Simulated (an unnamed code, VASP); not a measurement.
# One calculation of Al2O3, two programs

```
Al O
1.0
     3.01748    0.00000    0.00000
    -1.50874    2.61322    0.00000
     0.00000    0.00000    7.57464
Al O
2 3
Direct
  0.00000 0.00000 0.72205
  0.00000 0.00000 0.27795
  0.00000 0.00000 0.50000
  0.66667 0.33333 0.80055
  0.33333 0.66667 0.19945
```

Alike in both runs: task relaxation of cell and atoms; functional RPBE; dispersion D3(BJ); k mesh 10 × 10 × 4; occupations fermi-dirac, width 0.05 eV; no spin polarisation.

|  | VASP | unnamed code |
| --- | --- | --- |
| version | VASP 6.6.1 | unnamed code |
| potentials or method | VASP PAW PBE potentials, release 64 (Al, O) | unnamed-code PAW |
| plane-wave cutoff (eV) | 600 | 420 |
| valence electrons in the cell | 24 | 24 |

VASP gave:

| Quantity | Value |
| --- | --- |
| gap on the k mesh at the Fermi level, each at its own relaxed structure (eV) | 2.79 |
| relaxed volume (Å³/atom) | 10.69 |
| relaxed length of the cell vector where the two differ most in proportion (Å) | 7.121 |

Q: Estimate the unnamed code's values.

A: gap on the k mesh at the Fermi level, each at its own relaxed structure (eV): 2.78; relaxed volume (Å³/atom): 10.81; relaxed length of the cell vector where the two differ most in proportion (Å): 7.181.

VASP's potentials were made for PBE, not for RPBE.

Noted on the unnamed code's run: the plane-wave basis is chosen anew once the cell has moved, so the energies of steps on either side of that aren't comparable.

Run times:

- unnamed code: 9.2 s of wall time on 2 threads of an Intel Xeon Platinum 8488C (Sapphire Rapids), started by `dft run input.yaml --threads 2 --pin off --max-ram 5632MiB --backend cpu --events-out ev --progress --plain --runs-dir out`.

Each time is that of a single run on a shared host, so it is rough. The unnamed code's time covers its whole relaxation, of 9 steps. The unnamed code was a development build.
